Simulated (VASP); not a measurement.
# TiO2 (I4_1/amd) in VASP: further runs, part 2 of 2

VASP 6.6.1. The steps go on from the part before.

### Step 3. Single point, PBE (epitaxial xy strain +2.0%)

The input, INCAR:

```
  PREC = Accurate
  ENCUT = 520
  EDIFF = 1E-7
  ISMEAR = -1
  SIGMA = 0.02
  LREAL = F
  LASPH = T
  NELM = 100
  ALGO = Normal
  ISIF = 2
  LWAVE = F
  LCHARG = T
  GGA = PE
  LELF = T
  LVHAR = T
  NBANDS = 33
```

The input, KPOINTS:

```
regular mesh
0
Gamma
  10 10 10
```

The input, POSCAR:

```
TiO2
1.0
   -1.9266767868      1.9266767868      4.6656849664
    1.9266767868     -1.9266767868      4.6656849664
    1.9266767868      1.9266767868     -4.6656849664
Ti O
2 4
Direct
    0.7500000000      0.2500000000      0.5000000000
    0.0000000000      0.0000000000      0.0000000000
    0.5394589618      0.0394589618      0.5000000000
    0.7894589618      0.7894589618      0.0000000000
    0.2105410382      0.2105410382      0.0000000000
    0.9605410382      0.4605410382      0.5000000000
```

Potentials or basis: VASP PAW PBE potentials, release 64 (Ti_sv, O).

On the command line:

```console
cat potpaw_PBE.64/Ti_sv/POTCAR potpaw_PBE.64/O/POTCAR > POTCAR
mpirun -np 1 vasp_std > vasp.out
```

OUTCAR:

```text
PREC = Accurate
   ENCUT = 520
   EDIFF = 1E-7
   ISMEAR = -1
   LREAL = F
   LASPH = T
   NELM = 100
   ISIF = 2
   GGA = PE

 ion  position               nearest neighbor table
   1  0.750  0.250  0.500-   5 1.96   4 1.96   4 1.96   5 1.96   3 1.96   6 1.96
   2  0.000  0.000  0.000-   6 1.96   3 1.96   3 1.96   6 1.96   5 1.96   4 1.96
   3  0.539  0.039  0.500-   2 1.96   2 1.96   1 1.96
   4  0.789  0.789  0.000-   1 1.96   1 1.96   2 1.96
   5  0.211  0.211  0.000-   1 1.96   1 1.96   2 1.96
   6  0.961  0.461  0.500-   2 1.96   2 1.96   1 1.96

  LATTYP: Found a body centered tetragonal cell.
 ALAT       =     3.8533535736
 C/A-ratio  =     2.4216230757

  Lattice vectors:

 A1 = (  -1.9266767868,   1.9266767868,   4.6656849664)
 A2 = (   1.9266767868,  -1.9266767868,   4.6656849664)
 A3 = (   1.9266767868,   1.9266767868,  -4.6656849664)

Analysis of symmetry for initial positions (statically):
=====================================================================
 Subroutine PRICEL returns:
[... 182 lines left out ...]
 val. band max:        3.2270295183   @ k =  -0.4000   0.4000   0.0000
 cond. band min:       5.2072990531   @ k =   0.0000   0.0000   0.0000
 fundamental gap:      1.9802695349
 Fermi energy:         3.6708128876

 k-point     1 :       0.0000    0.0000    0.0000
  band No.  band energies     occupation
      1     -53.2590      2.00000
      2     -53.1966      2.00000
      3     -29.7076      2.00000
      4     -29.4759      2.00000
      5     -29.4759      2.00000
      6     -29.3985      2.00000
[... 853 lines left out ...]
     32       9.7301      0.00000
     33      10.3357      0.00000

 [... further k-points ...]

------------------------ aborting loop because EDIFF is reached ----------------------------------------

  FORCE on cell =-STRESS in cart. coord.  units (eV):
  Direction    XX          YY          ZZ          XY          YZ          ZX
  --------------------------------------------------------------------------------------
  -------------------------------------------------------------------------------------
  Total       -0.3641723     -0.3641723      2.4589727      0.0000000      0.0000000      0.0000000
  in kB       -8.4221779     -8.4221779     56.8684201      0.0000000      0.0000000      0.0000000
  external PRESSURE =      13.3413548 kB  Pullay stress =       0.0000000 kB

 VOLUME and BASIS-vectors are now :
 -----------------------------------------------------------------------------
  energy-cutoff  :      520.00
  volume of cell :       69.28
      direct lattice vectors                 reciprocal lattice vectors
    -1.926676787  1.926676787  4.665684966     0.000000000  0.259514208  0.107165401
     1.926676787 -1.926676787  4.665684966     0.259514208  0.000000000  0.107165401
     1.926676787  1.926676787 -4.665684966     0.259514208  0.259514208  0.000000000

 POSITION                                       TOTAL-FORCE (eV/Angst)
 -----------------------------------------------------------------------------------
     -0.00000      1.92668      2.33284        -0.000000     -0.000000      0.000000
      0.00000      0.00000      0.00000        -0.000000     -0.000000      0.000000
     -0.00000      1.92668      0.36821        -0.000000      0.000000     -0.143935
      0.00000      0.00000      7.36673         0.000000     -0.000000     -0.143935
      0.00000      0.00000      1.96464         0.000000     -0.000000      0.143935
     -0.00000      1.92668      4.29748        -0.000000      0.000000      0.143935
 -----------------------------------------------------------------------------------
    total drift:                               -0.000000      0.000000     -0.000000

  FREE ENERGIE OF THE ION-ELECTRON SYSTEM (eV)
  ---------------------------------------------------
  free  energy   TOTEN  =       -53.8229551052 eV

  energy  without entropy=      -53.8229551052  energy(sigma->0) =      -53.82295511
```

OSZICAR:

```text
N       E                     dE             d eps       ncg     rms          rms(c)
DAV:   1     0.656106958090E+03    0.65611E+03   -0.24192E+04  6732   0.168E+03
DAV:   2     0.282429810575E+02   -0.62786E+03   -0.58406E+03  7322   0.506E+02
DAV:   3    -0.661021789556E+02   -0.94345E+02   -0.92486E+02  9109   0.189E+02
DAV:   4    -0.709220813493E+02   -0.48199E+01   -0.48099E+01 10157   0.413E+01
DAV:   5    -0.711086511617E+02   -0.18657E+00   -0.18654E+00  8692   0.628E+00    0.314E+01
DAV:   6    -0.540927693974E+02    0.17016E+02   -0.79096E+01  9352   0.881E+01    0.113E+01
DAV:   7    -0.540847456707E+02    0.80237E-02   -0.15191E+01  9039   0.332E+01    0.927E+00
DAV:   8    -0.539293560293E+02    0.15539E+00   -0.52147E-01  8693   0.594E+00    0.683E+00
DAV:   9    -0.539119890899E+02    0.17367E-01   -0.10276E+00  9099   0.116E+01    0.280E+00
DAV:  10    -0.538366819093E+02    0.75307E-01   -0.53267E-01  9060   0.707E+00    0.993E-01
DAV:  11    -0.538237954088E+02    0.12887E-01   -0.46715E-02  8736   0.157E+00    0.487E-01
DAV:  12    -0.538234642454E+02    0.33116E-03   -0.88795E-03  7688   0.100E+00    0.187E-01
DAV:  13    -0.538229855800E+02    0.47867E-03   -0.12281E-03  9419   0.348E-01    0.442E-02
DAV:  14    -0.538229534805E+02    0.32100E-04   -0.16884E-04  8491   0.139E-01    0.236E-02
DAV:  15    -0.538229546408E+02   -0.11603E-05   -0.72450E-05  8392   0.545E-02    0.553E-03
DAV:  16    -0.538229552617E+02   -0.62086E-06   -0.45978E-06  9707   0.132E-02    0.327E-03
DAV:  17    -0.538229551575E+02    0.10420E-06   -0.51193E-07  8341   0.701E-03    0.114E-03
DAV:  18    -0.538229551052E+02    0.52279E-07   -0.98121E-08  4674   0.244E-03
   1 F= -.53822955E+02 E0= -.53822955E+02  d E =-.323284E-11
```

stdout:

```text
POSCAR found type information on POSCAR TiO
 POSCAR found :  2 types and       6 ions
 scaLAPACK will be used
 LDA part: xc-table for (Slater+PW92), standard interpolation
 POSCAR, INCAR and KPOINTS ok, starting setup
 FFT: planning ... GRIDC
 FFT: planning ... GRID_SOFT
 FFT: planning ... GRID
 WAVECAR not read
 entering main loop
```

It took 12 min on 1 thread of Intel Xeon 8259CL, shared host; peak memory 0.36 GiB.

What came out:

```
Free energy            : -53.8230 eV
Pressure               : 1.3 GPa
Largest force          : 0.144 eV/Å
Band gap on the k mesh : 1.98 eV (least direct gap 2.35 eV)
```

Forces in eV/Å, atoms in the order of the input:
```
Ti   0.000  0.000  0.000
Ti   0.000  0.000  0.000
O    0.000  0.000 -0.144
O    0.000  0.000 -0.144
O    0.000  0.000  0.144
O    0.000  0.000  0.144
```

Levels at points of the mesh, in eV from the valence-band top:
```tsv
k point	band 22	band 23	band 24	band 25	band 26	band 27
(0.00, 0.00, 0.00)	-0.67	-0.48	-0.48	1.98	2.79	3.73
(0.50, 0.00, 0.00)	-0.93	-0.85	-0.57	3.08	3.34	3.47
(0.50, 0.50, 0.00)	-2.01	-0.01	-0.01	3.31	3.31	3.75
(0.50, 0.50, 0.50)	-1.24	-0.17	-0.17	2.37	2.37	3.64
```

Caveat: the cell differs from its parent crystal (epitaxial xy strain +2.0%); the stress differs along the axes, from -1 to 6 GPa.

### Step 4. Single point, PBE (epitaxial xy strain +3.0%)

The input, INCAR:

```
  PREC = Accurate
  ENCUT = 520
  EDIFF = 1E-7
  ISMEAR = -1
  SIGMA = 0.02
  LREAL = False
  LASPH = True
  NELM = 60
  ALGO = Normal
  ISIF = 2
  LWAVE = False
  LCHARG = True
  GGA = PE
  LELF = True
  LVHAR = True
  NBANDS = 33
```

KPOINTS is that of step 3.

The input, POSCAR:

```
TiO2
1.0
   -1.9455657749      1.9455657749      4.6130474316
    1.9455657749     -1.9455657749      4.6130474316
    1.9455657749      1.9455657749     -4.6130474316
Ti O
2 4
Direct
    0.7500000000      0.2500000000      0.5000000000
    0.0000000000      0.0000000000      0.0000000000
    0.5381265920      0.0381265920      0.5000000000
    0.7881265920      0.7881265920      0.0000000000
    0.2118734080      0.2118734080      0.0000000000
    0.9618734080      0.4618734080      0.5000000000
```

On the command line:

```console
cat potpaw_PBE.64/Ti_sv/POTCAR potpaw_PBE.64/O/POTCAR > POTCAR
mpirun -np 1 vasp_std > vasp.out
```

It took 12 min on 1 thread of Intel Xeon 8259CL, shared host; peak memory 0.36 GiB.

It converged, with:

```yaml
Free_energy: -53.7833 eV
Pressure: -0.7 GPa
Largest_force: 0.159 eV/Å
Band_gap_on_the_k_mesh: 1.92 eV (least direct gap 2.31 eV)
```

Forces on the atoms (eV/Å):
```
Ti   0.000  0.000  0.000
Ti   0.000  0.000  0.000
O    0.000  0.000 -0.159
O    0.000  0.000 -0.159
O    0.000  0.000  0.159
O    0.000  0.000  0.159
```

Stress tensor (GPa, compression positive):
```
-3.87  0.00  0.00
 0.00 -3.87  0.00
 0.00  0.00  5.67
```

Levels at points of the mesh, in eV from the valence-band top:
```tsv
k point	band 21	band 22	band 23	band 24	band 25	band 26	band 27	band 28
(0.00, 0.00, 0.00)	-0.63	-0.61	-0.49	-0.49	1.92	2.77	3.61	3.61
(0.50, 0.00, 0.00)	-1.88	-0.90	-0.85	-0.53	3.02	3.25	3.43	3.59
(0.50, 0.50, 0.00)	-1.98	-1.98	-0.01	-0.01	3.30	3.30	3.72	3.72
(0.50, 0.50, 0.50)	-1.22	-1.22	-0.21	-0.21	2.33	2.33	3.60	3.60
```

Caveat: the cell differs from its parent crystal (epitaxial xy strain +3.0%); the stress differs along the axes, from -4 to 6 GPa.

### Step 5. Single point, PBE (epitaxial xy strain +4.0%)

The input, INCAR:

```
  PREC = Accurate
  ENCUT = 520
  EDIFF = 1E-6
  ISMEAR = -1
  SIGMA = 0.02
  LREAL = F
  LASPH = T
  NELM = 80
  ALGO = Normal
  ISIF = 2
  LWAVE = F
  LCHARG = F
  GGA = PE
  NBANDS = 33
```

The input, KPOINTS:

```
Automatic mesh
0
Gamma
  10 10 10
```

The input, POSCAR:

```
TiO2
1.0
   -1.9644547630      1.9644547630      4.5663733308
    1.9644547630     -1.9644547630      4.5663733308
    1.9644547630      1.9644547630     -4.5663733308
Ti O
2 4
Direct
    0.7500000000      0.2500000000      0.5000000000
    0.0000000000      0.0000000000      0.0000000000
    0.5369813371      0.0369813371      0.5000000000
    0.7869813371      0.7869813371      0.0000000000
    0.2130186629      0.2130186629      0.0000000000
    0.9630186629      0.4630186629      0.5000000000
```

Potentials or basis: VASP PAW PBE potentials, release 64 (Ti_sv, O).

On the command line:

```console
cat potpaw_PBE.64/Ti_sv/POTCAR potpaw_PBE.64/O/POTCAR > POTCAR
mpirun -np 1 vasp_std > vasp.out
```

OUTCAR:

```text
PREC = Accurate
   ENCUT = 520
   EDIFF = 1E-6
   ISMEAR = -1
   LREAL = F
   LASPH = T
   NELM = 80
   ISIF = 2
   GGA = PE

 ion  position               nearest neighbor table
   1  0.750  0.250  0.500-   3 1.95   6 1.95   5 1.99   4 1.99   4 1.99   5 1.99
   2  0.000  0.000  0.000-   4 1.95   5 1.95   3 1.99   6 1.99   3 1.99   6 1.99
   3  0.537  0.037  0.500-   1 1.95   2 1.99   2 1.99
   4  0.787  0.787  0.000-   2 1.95   1 1.99   1 1.99
   5  0.213  0.213  0.000-   2 1.95   1 1.99   1 1.99
   6  0.963  0.463  0.500-   1 1.95   2 1.99   2 1.99

  LATTYP: Found a body centered tetragonal cell.
 ALAT       =     3.9289095260
 C/A-ratio  =     2.3244991011

  Lattice vectors:

 A1 = (  -1.9644547630,   1.9644547630,   4.5663733308)
 A2 = (   1.9644547630,  -1.9644547630,   4.5663733308)
 A3 = (   1.9644547630,   1.9644547630,  -4.5663733308)

Analysis of symmetry for initial positions (statically):
=====================================================================
 Subroutine PRICEL returns:
[... 182 lines left out ...]
 val. band max:        3.0415207756   @ k =  -0.4000   0.4000   0.0000
 cond. band min:       4.9081342862   @ k =   0.0000   0.0000   0.0000
 fundamental gap:      1.8666135106
 Fermi energy:         3.5104333852

 k-point     1 :       0.0000    0.0000    0.0000
  band No.  band energies     occupation
      1     -53.5161      2.00000
      2     -53.4518      2.00000
      3     -29.9454      2.00000
      4     -29.7292      2.00000
      5     -29.7292      2.00000
      6     -29.6455      2.00000
[... 853 lines left out ...]
     32       9.5170      0.00000
     33       9.8641      0.00000

 [... further k-points ...]

------------------------ aborting loop because EDIFF is reached ----------------------------------------

  FORCE on cell =-STRESS in cart. coord.  units (eV):
  Direction    XX          YY          ZZ          XY          YZ          ZX
  --------------------------------------------------------------------------------------
  -------------------------------------------------------------------------------------
  Total       -2.9858068     -2.9858068      2.4908553      0.0000000      0.0000000      0.0000000
  in kB      -67.8667135    -67.8667135     56.6165781      0.0000000      0.0000000      0.0000000
  external PRESSURE =     -26.3722830 kB  Pullay stress =       0.0000000 kB

 VOLUME and BASIS-vectors are now :
 -----------------------------------------------------------------------------
  energy-cutoff  :      520.00
  volume of cell :       70.49
      direct lattice vectors                 reciprocal lattice vectors
    -1.964454763  1.964454763  4.566373331     0.000000000  0.254523550  0.109496084
     1.964454763 -1.964454763  4.566373331     0.254523550  0.000000000  0.109496084
     1.964454763  1.964454763 -4.566373331     0.254523550  0.254523550  0.000000000

 POSITION                                       TOTAL-FORCE (eV/Angst)
 -----------------------------------------------------------------------------------
      0.00000      1.96445      2.28319         0.000000      0.000000     -0.000000
      0.00000      0.00000      0.00000         0.000000      0.000000     -0.000000
      0.00000      1.96445      0.33774        -0.000000      0.000000     -0.173076
      0.00000      0.00000      7.18730         0.000000     -0.000000     -0.173076
      0.00000      0.00000      1.94545         0.000000     -0.000000      0.173076
      0.00000      1.96445      4.22863        -0.000000      0.000000      0.173076
 -----------------------------------------------------------------------------------
    total drift:                                0.000000      0.000000     -0.000000

  FREE ENERGIE OF THE ION-ELECTRON SYSTEM (eV)
  ---------------------------------------------------
  free  energy   TOTEN  =       -53.7208367105 eV

  energy  without entropy=      -53.7208367105  energy(sigma->0) =      -53.72083671
```

OSZICAR:

```text
N       E                     dE             d eps       ncg     rms          rms(c)
DAV:   1     0.656978842347E+03    0.65698E+03   -0.24200E+04  6732   0.168E+03
DAV:   2     0.284436189491E+02   -0.62854E+03   -0.58368E+03  7406   0.505E+02
DAV:   3    -0.661548445039E+02   -0.94598E+02   -0.92835E+02  9096   0.189E+02
DAV:   4    -0.709033598034E+02   -0.47485E+01   -0.47384E+01 10176   0.411E+01
DAV:   5    -0.710898999833E+02   -0.18654E+00   -0.18650E+00  8760   0.632E+00    0.308E+01
DAV:   6    -0.542066730805E+02    0.16883E+02   -0.80017E+01  9187   0.873E+01    0.118E+01
DAV:   7    -0.540458265690E+02    0.16085E+00   -0.15810E+01  9067   0.345E+01    0.913E+00
DAV:   8    -0.538752813316E+02    0.17055E+00   -0.58067E-01  8594   0.603E+00    0.685E+00
DAV:   9    -0.538451201073E+02    0.30161E-01   -0.12600E+00  8986   0.128E+01    0.326E+00
DAV:  10    -0.537351047068E+02    0.11002E+00   -0.67465E-01  8861   0.782E+00    0.997E-01
DAV:  11    -0.537219424132E+02    0.13162E-01   -0.45923E-02  8597   0.163E+00    0.502E-01
DAV:  12    -0.537215152357E+02    0.42718E-03   -0.98036E-03  7524   0.984E-01    0.215E-01
DAV:  13    -0.537208786763E+02    0.63656E-03   -0.15035E-03  9500   0.366E-01    0.542E-02
DAV:  14    -0.537208457046E+02    0.32972E-04   -0.14589E-04  8474   0.124E-01    0.353E-02
DAV:  15    -0.537208358717E+02    0.98328E-05   -0.95700E-05  9796   0.672E-02    0.348E-03
DAV:  16    -0.537208367105E+02   -0.83880E-06   -0.57943E-06  7094   0.168E-02
   1 F= -.53720837E+02 E0= -.53720837E+02  d E =-.125225E-11
```

stdout:

```text
POSCAR found type information on POSCAR TiO
 POSCAR found :  2 types and       6 ions
 scaLAPACK will be used
 LDA part: xc-table for (Slater+PW92), standard interpolation
 POSCAR, INCAR and KPOINTS ok, starting setup
 FFT: planning ... GRIDC
 FFT: planning ... GRID_SOFT
 FFT: planning ... GRID
 WAVECAR not read
 entering main loop
```

Run time: 10 min. Hardware: 1 thread of Intel Xeon 8259CL, shared host; peak memory 0.36 GiB.

What came out:

| Property | Result |
| --- | --- |
| Free energy | -53.7208 eV |
| Pressure | -2.6 GPa |
| Largest force | 0.173 eV/Å |
| Band gap on the k mesh | 1.87 eV (least direct gap 2.27 eV) |

Forces in eV/Å, atoms in the order of the input:
```
Ti   0.000  0.000  0.000
Ti   0.000  0.000  0.000
O    0.000  0.000 -0.173
O    0.000  0.000 -0.173
O    0.000  0.000  0.173
O    0.000  0.000  0.173
```

Levels at points of the mesh, in eV from the valence-band top:
| k point | band 20 | band 21 | band 22 | band 23 | band 24 | band 25 | band 26 | band 27 | band 28 | band 29 |
| --- | --- | --- | --- | --- | --- | --- | --- | --- | --- | --- |
| (0.00, 0.00, 0.00) | -0.59 | -0.59 | -0.55 | -0.50 | -0.50 | 1.87 | 2.75 | 3.53 | 3.53 | 3.69 |
| (0.50, 0.00, 0.00) | -1.93 | -1.85 | -0.87 | -0.86 | -0.49 | 2.97 | 3.17 | 3.40 | 3.57 | 3.99 |
| (0.50, 0.50, 0.00) | -2.51 | -1.93 | -1.93 | 0.00 | 0.00 | 3.29 | 3.29 | 3.69 | 3.69 | 4.46 |
| (0.50, 0.50, 0.50) | -1.21 | -1.20 | -1.20 | -0.26 | -0.26 | 2.29 | 2.29 | 3.58 | 3.58 | 3.71 |

Caveat: the cell differs from its parent crystal (epitaxial xy strain +4.0%); the stress differs along the axes, from -7 to 6 GPa.

### Step 6. The runs side by side

| cell | gap on the mesh (eV) | pressure (GPa) | largest force (eV/Å) |
| --- | --- | --- | --- |
| a = 5.441 Å, angles 139.0, 139.0, 59.5°, 6 atoms, epitaxial xy strain +1.0% | 2.05 | 3.4 | 0.13 |
| a = 5.403 Å, angles 138.2, 138.2, 60.6°, 6 atoms, epitaxial xy strain +2.0% | 1.98 | 1.3 | 0.14 |
| a = 5.371 Å, angles 137.5, 137.5, 61.6°, 6 atoms, epitaxial xy strain +3.0% | 1.92 | -0.7 | 0.16 |
| a = 5.345 Å, angles 136.9, 136.9, 62.6°, 6 atoms, epitaxial xy strain +4.0% | 1.87 | -2.6 | 0.17 |

Alike in all rows: task single point; level PBE; potentials or basis VASP PAW PBE potentials, release 64 (Ti_sv, O); no spin polarisation; k mesh 10 × 10 × 10; cutoff (eV) 520; smearing fermi-dirac 0.02 eV.

Caveats: the cell stands under pressure (at least some runs); the stress differs along the axes, from -1 to 6 GPa (at least some runs); the stress differs along the axes, from -4 to 6 GPa (at least some runs); the stress differs along the axes, from -7 to 6 GPa (at least some runs).

Total energies depend on the potentials used, so only differences within one code and one set of settings carry meaning.
